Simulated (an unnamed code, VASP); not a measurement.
One calculation of Al, two programs

```
Al
1.0
    -3.36866    2.95216    1.39711
     2.95216   -3.36866    1.39711
     2.44164    2.44164   -2.15993
Al
2
Direct
  0.98966 0.01034 0.00000
  0.76034 0.23966 0.50000
```

Alike in both runs: task single point; functional PBEsol; k mesh 18 × 18 × 12; occupations fermi-dirac, width 0.1 eV; no spin polarisation.

```csv
,VASP,unnamed code
version,VASP 6.6.1,unnamed code
potentials or method,"VASP PAW PBE potentials, release 64 (Al)","plane waves (420 eV) with PAW, scalar-relativistic"
plane-wave cutoff (eV),500,420
valence electrons in the cell,6,6
```

The unnamed code gave:

```
pressure (GPa)                                                : -5.0
traceless stress, the component that is largest in VASP (GPa) : 0.22
```

Question: Estimate VASP's values.

Answer: Pressure (GPa): -4.9; traceless stress, the component that is largest in VASP (GPa): 0.22.

VASP's potentials were made for PBE, not for PBEsol, and the unnamed code warns of the same on its side.

Cost of the runs:

- unnamed code: 11 s of wall time on 2 threads of an Arm Neoverse V1.

Each run was timed once on a host shared with other jobs, which can slow it. A run may also have computed things that aren't shown. The unnamed code was a development build.
